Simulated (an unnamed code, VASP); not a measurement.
One calculation of Pt3Br, two programs

```
Pt Br
1.0
    -2.03770    2.03770    4.55174
     2.03770   -2.03770    4.55174
     2.03770    2.03770   -4.55174
Pt Br
3 1
Direct
  0.50000 0.50000 0.00000
  0.25000 0.75000 0.50000
  0.75000 0.25000 0.50000
  0.00000 0.00000 0.00000
```

Alike in both runs: task single point; functional PBE; k mesh 6 × 6 × 6; occupations gaussian, width 0.1 eV; no spin polarisation.

```csv
,VASP,unnamed code
version,VASP 6.6.1,unnamed code
potentials or method,"VASP PAW PBE potentials, release 64 (Pt, Br)","scalar-relativistic, plane waves, PAW"
plane-wave cutoff (eV),500,420
valence electrons in the cell,37,61
```

```tsv
	VASP	unnamed code	unnamed code less VASP
gap on the k mesh at the Fermi level (eV)	none	none	-
pressure (GPa)	-10.7	-10.6	+0.15
traceless stress, the component that is largest in VASP (GPa)	-0.77	-0.78	-0.011
```

A gap of «none» marks a metal or a gap that the smearing closes. VASP's potentials hold 37 valence electrons a cell and the unnamed code's 61, so a difference there can come from the potentials and not from the codes.

The k mesh is coarse, so the values compare programs but aren't converged. Neither program's run includes spin-orbit coupling.

Cost of the runs:

- unnamed code: 4.9 s of wall time on 1 thread of an Arm Neoverse V1, started by `dft run input.yaml --threads 1 --pin off --max-ram 2560MiB --backend cpu --events-out ev --progress --plain --runs-dir out`.

Each time is that of a single run on a shared host, so it is rough. A run may also have computed things that aren't shown. The unnamed code was a development build.
